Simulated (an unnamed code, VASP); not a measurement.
This is a calculation of FeO for the unnamed code.

File input:

```
crystal:
  lattice:
    - [-1.602103413, 1.602103413, 2.08339225]
    - [1.602103413, -1.602103413, 2.08339225]
    - [1.602103413, 1.602103413, -2.08339225]
  atoms:
    - { symbol: Fe, position: [0.0, 0.0, 0.0], spin: 3.0 }
    - { symbol: O, position: [0.5, 0.5, 0.0] }
hamiltonian:
  xc: { exchange: pbesol, correlation: pbesol, exx: { coeff: 0.25 } }
  pseudopotentials: { kind: paw }
magnetization:
  spin_polarized: true
kpoints:
  mp_grid: { grid: [6, 6, 6] }
scf:
  occupations: { method: fermi_dirac, width: 0.05 }
output:
  forces: true
  stress: true
  eigenvalues: true
```

Translate it to VASP 6.6.1. Potentials there: VASP PAW PBE potentials, release 64 (Fe, O).

As run (the cutoff follows the program's own potentials):

POSCAR

```
FeO
1.0
   -1.6021034130      1.6021034130      2.0833922500
    1.6021034130     -1.6021034130      2.0833922500
    1.6021034130      1.6021034130     -2.0833922500
Fe O
1 1
Direct
    0.0000000000      0.0000000000      0.0000000000
    0.5000000000      0.5000000000      0.0000000000
```

File INCAR.step1:

```
SYSTEM = FeO
PREC = Accurate
ENCUT = 520
EDIFF = 1E-5
ISMEAR = -1
SIGMA = 0.05
LREAL = .FALSE.
LASPH = .TRUE.
NELM = 150
ALGO = Normal
ISIF = 2
LWAVE = .TRUE.
LCHARG = .FALSE.
ISPIN = 2
MAGMOM = 3 0
LORBIT = 11
LMAXMIX = 4
GGA = PE
NBANDS = 18
KPAR = 4
```

Contents of INCAR.step2:

```
SYSTEM = FeO
PREC = Accurate
ENCUT = 520
EDIFF = 1E-6
ISMEAR = -1
SIGMA = 0.05
LREAL = .FALSE.
LASPH = .TRUE.
NELM = 150
ALGO = Normal
ISIF = 2
LWAVE = .FALSE.
LCHARG = .FALSE.
ISPIN = 2
MAGMOM = 3 0
LORBIT = 11
LMAXMIX = 4
GGA = PS
LHFCALC = .TRUE.
AEXX = 0.25
PRECFOCK = Normal
ISTART = 1
NBANDS = 18
KPAR = 4
```

File KPOINTS:

```
Automatic mesh
0
G
  6 6 6
  0 0 0
```

Potentials or basis: VASP PAW PBE potentials, release 64 (Fe, O).

Run with:

```sh
$ cat potpaw_PBE.64/Fe/POTCAR potpaw_PBE.64/O/POTCAR > POTCAR
$ cp INCAR.step1 INCAR
$ mpirun -np 4 vasp_std > vasp.out
$ cp INCAR.step2 INCAR
$ mpirun -np 4 vasp_std > vasp.out
```

Both were run:

|  | VASP | unnamed code | unnamed code less VASP |
| --- | --- | --- | --- |
| gap on the k mesh at the Fermi level (eV) | 1.88 | 1.84 | -0.036 |
| least direct gap on the mesh (eV) | 1.90 | 1.86 | -0.041 |
| pressure (GPa) | -9.8 | -10.2 | -0.42 |
| traceless stress, the component that is largest in VASP (GPa) | -4.19 | -4.52 | -0.326 |
| net moment per atom (μB) | 2.00 | 2.00 | 0.000 |
| size of the moment on the site where the two differ most (μB) | 3.68 | 3.45 | -0.232 |

VASP's potentials were made for PBE, not for PBEsol-based global hybrid. Site moments also hang on the region over which each program counts them. With one functional, cell and mesh, what is left measures potentials, basis and numerics. VASP's potentials hold 14 valence electrons a cell and the unnamed code's 22, so a difference there can come from the potentials and not from the codes.

The k mesh is coarse, so the values compare programs but aren't converged. Noted on the unnamed code's run: the magnetic or orbital state may not be the lowest.

Cost of the runs:

|  | unnamed code | VASP |
| --- | --- | --- |
| wall time | 65 s | not given |
| run on | 2 threads | 4 cores (one MPI rank each) |
| processor | AMD EPYC 7R13 (Zen 3) | virtual AMD Turin |
| GPUs | 1 NVIDIA H100 GPU | none |
| launch command | not recorded | `mpirun -np 4 vasp_std > vasp.out` |

Each time is that of a single run on a host shared with other jobs, which can slow it. A time includes anything else that the run computed. The unnamed code was a development build. These times show the scale of the cost.
